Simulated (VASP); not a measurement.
Write the native input for VASP 6.6.1 that does the following.

```yaml
Task: single point
Functional: PBEsol
Potentials_or_basis: VASP PAW PBE potentials, release 64 (Ti_sv, Al)
Cutoff: 500 eV
k_mesh: 18 × 18 × 10
Occupations: gaussian, width 0.1 eV
Spin: no spin polarisation
Dipole_correction: no
Further_INCAR_settings: ALGO = Normal; EDIFF = 1e-06; NBANDS = 14
```

The structure of TiAl lies in POSCAR:

```
TiAl
1.0
    2.8478212040      0.0000000029      0.0000000000
   -1.4239106045      2.4662855066      0.0000000000
    0.0000000000      0.0000000000      4.6199445096
Ti Al
1 1
Direct
    0.0000000000      0.0000000000      0.0000000000
    0.3333333333      0.6666666667      0.5000000000
```

One way to write it, as run:

INCAR

```
SYSTEM = TiAl
  ALGO = Normal
  EDIFF = 1E-6
  ENCUT = 500
  GGA = PS
  GGA_COMPAT = .FALSE.
  ISIF = 2
  ISMEAR = 0
  LASPH = .TRUE.
  LCHARG = .TRUE.
  LELF = .TRUE.
  LREAL = .FALSE.
  LVHAR = .TRUE.
  LWAVE = .FALSE.
  NBANDS = 14
  NELM = 120
  PREC = Accurate
  SIGMA = 0.1
```

KPOINTS

```
k-points
0
G
  18 18 10
  0 0 0
```

Potentials or basis: VASP PAW PBE potentials, release 64 (Ti_sv, Al).

The run is started by

```console
$ cat potpaw_PBE.64/Ti_sv/POTCAR potpaw_PBE.64/Al/POTCAR > POTCAR
$ mpirun -np 1 vasp_std > vasp.out
```

It gave:

| Item | Value |
| --- | --- |
| Pressure | 0.0 GPa |
| Band gap on the k mesh | zero (an odd number of electrons rules out a gap without spin polarisation) |

Caveat: the PAW data sets were made with another functional, which shifts forces and pressure a little.

Run time: 64 s on 1 thread of Intel(R) Xeon(R) Processor (Emerald Rapids), with other jobs on the host, peak memory 0.23 GiB.
